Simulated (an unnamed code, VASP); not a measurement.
**Two plane-wave programs on TiO2**

```
CELL_PARAMETERS angstrom
0.00000 -3.79850 0.00000
3.79850 0.00000 0.00000
-3.79850 3.79850 9.70314
ATOMIC_POSITIONS crystal
Ti 0.74981 0.25019 0.25000
Ti 0.74981 0.25019 0.75000
Ti 0.00019 0.99981 0.00000
Ti 0.00019 0.99981 0.50000
O 0.95688 0.45710 0.45700
O 0.20710 0.20688 0.20700
O 0.54290 0.04312 0.04300
O 0.79312 0.79290 0.29300
O 0.95688 0.45710 0.95700
O 0.20710 0.20688 0.70700
O 0.54290 0.04312 0.54300
O 0.79312 0.79290 0.79300
```

Alike in both runs: task single point; functional r2SCAN; k mesh 3 × 3 × 1; occupations fermi-dirac, width 0.01 eV; no spin polarisation.

|  | VASP | unnamed code |
| --- | --- | --- |
| version | VASP 6.6.1 | unnamed code |
| potentials or method | VASP PAW PBE potentials, release 64 (Ti_sv, O) | plane-wave PAW DFT |
| plane-wave cutoff (eV) | 660 | 500 |
| valence electrons in the cell | 96 | 96 |

The unnamed code gave:

| Property | Result |
| --- | --- |
| gap on the k mesh at the Fermi level (eV) | 2.59 |
| rms of the force components (eV/Å) | 0.045 |

Problem. Which values does VASP return?

Solution. gap on the k mesh at the Fermi level (eV): 2.61; rms of the force components (eV/Å): 0.035.

VASP's potentials were made for PBE, not for r2SCAN. The functional is the same, so the differences come from potentials, cutoffs and numerics.

The k mesh is coarse, so the values compare programs but aren't converged.

Run times:

- unnamed code: 1.5 s of wall time on 4 threads of an AMD EPYC 7R13 (Zen 3), started by `dft run input.yaml --threads 4 --pin off --max-ram 38625MiB --backend cpu --events-out ev --progress --plain --runs-dir out`.

Each run was timed once on a host shared with other jobs, which can slow it. A time includes anything else that the run computed. The unnamed code was a development build.
